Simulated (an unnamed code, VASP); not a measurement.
**One calculation of LiAl2, two programs**

File INCAR:

```
PREC = Accurate
ENCUT = 600
EDIFF = 1E-6
ISMEAR = 0
SIGMA = 0.1
LREAL = False
LASPH = True
NELM = 60
ALGO = Fast
ISIF = 3
LWAVE = False
LCHARG = False
GGA = PE
IBRION = 2
NSW = 90
EDIFFG = -0.04
```

The input KPOINTS:

```
regular mesh
0
Gamma
  6 6 6
```

File POSCAR:

```
LiAl2
1.0
    4.2632129948      0.0000000000      0.0000000000
   -2.1316064974      3.6920507553      0.0000000000
    0.0000000000      0.0000000000      2.7100842154
Li Al
1 2
Direct
    0.0000000000      0.0000000000      0.0000000000
    0.3333333333      0.6666666667      0.5000000000
    0.6666666667      0.3333333333      0.5000000000
```

Input for the unnamed code:

```yaml
crystal:
  lattice:
    - [4.2632129948, 0.0, 0.0]
    - [-2.1316064974, 3.6920507553, 0.0]
    - [0.0, 0.0, 2.7100842154]
  atoms:
    - { symbol: Li, position: [0.0, 0.0, 0.0] }
    - { symbol: Al, position: [0.3333333333, 0.6666666667, 0.5] }
    - { symbol: Al, position: [0.6666666667, 0.3333333333, 0.5] }
basis:
  ecutwfc: 420
kpoints:
  mp_grid: { grid: [6, 6, 6] }
hamiltonian:
  xc: pbe
scf:
  occupations: { method: gaussian, width: 0.1 }
  lower_state_search: "off"
output:
  forces: true
  stress: true
  eigenvalues: true
relax:
  adjacent_minimum: "off"
  f_tol: 0.04
  max_steps: 70
  cell: { stress_tol: 0.4 }
```

Alike in both runs: task relaxation of cell and atoms; functional PBE; k mesh 6 × 6 × 6; occupations gaussian, width 0.1 eV; no spin polarisation.

|  | VASP | unnamed code |
| --- | --- | --- |
| version | VASP 6.6.1 | unnamed code |
| potentials or method | VASP PAW PBE potentials, release 64 (Li_sv, Al) | scalar-relativistic, plane waves, PAW |
| plane-wave cutoff (eV) | 600 | 420 |
| valence electrons in the cell | 9 | 9 |

The unnamed code gave:

* gap on the k mesh at the Fermi level, each at its own relaxed structure (eV): none
* relaxed volume (Å³/atom): 17.85
* relaxed length of the cell vector where the two differ most in proportion (Å): 3.048

Question: Estimate VASP's values.

Answer: gap on the k mesh at the Fermi level, each at its own relaxed structure (eV): none; relaxed volume (Å³/atom): 17.89; relaxed length of the cell vector where the two differ most in proportion (Å): 3.053.

A gap of «none» marks a metal or a gap that the smearing closes.

The k mesh is coarse, so the values compare programs but aren't converged. Noted on VASP's run: the cutoff is under 1.25 times that of the potentials, so the pressure is a little rough; the volume moved by over 15 %.

How long it took:

- unnamed code: 11 s of wall time on 1 thread of an Intel Xeon Platinum 8259CL (Skylake/Cascade Lake), started by `dft run input.yaml --threads 1 --pin off --max-ram 2560MiB --backend cpu --events-out ev --progress --plain --runs-dir out`.

Each time is that of a single run on a host shared with other jobs, which can slow it. The unnamed code's time covers its whole relaxation, of 7 steps. The unnamed code was a development build.
